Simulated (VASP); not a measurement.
Au: single point with PBEsol

The system is Au.

```
CELL_PARAMETERS angstrom
0.00000 2.80989 2.80989
2.80989 0.00000 2.80989
2.80989 2.80989 0.00000
ATOMIC_POSITIONS crystal
Au 0.87500 0.87500 0.87500
Au 0.12500 0.12500 0.12500
```

This isn't the form of Au at room conditions, which is fcc.

```json
{
 "Program": "VASP 6.6.1",
 "Task": "single point",
 "Functional": "PBEsol",
 "Potentials or basis": "VASP PAW PBE potentials, release 64 (Au)",
 "Cutoff": "500 eV",
 "k mesh": "12 × 12 × 12",
 "Occupations": "fermi-dirac, width 0.1 eV",
 "Spin": "no spin polarisation",
 "Dipole correction": "no",
 "Further INCAR settings": "ALGO = Normal; EDIFF = 1e-06; NBANDS = 18"
}
```

The pressure is 25.7 GPa and the band gap on the k mesh is zero (bands 11 and 12 overlap by 0.66 eV).

Levels at points of the mesh, in eV from the Fermi level:
```csv
k point,band 9,band 10,band 11,band 12,band 13,band 14
"(0.00, 0.00, 0.00)",-2.92,-1.22,-1.22,10.42,10.49,11.52
"(0.50, 0.00, 0.00)",-1.92,-1.52,-1.52,-0.19,7.77,7.77
"(0.50, 0.50, 0.00)",-1.26,-1.26,0.45,0.45,3.58,3.58
```

It took 38 s on 1 thread of Intel Xeon 8481C (shared host), peak memory 0.2 GiB.

Caveat: the cell stands under pressure; the PAW data sets were made with another functional, which shifts forces and pressure a little; spin-orbit coupling is left out, which moves the levels of the heavy elements.
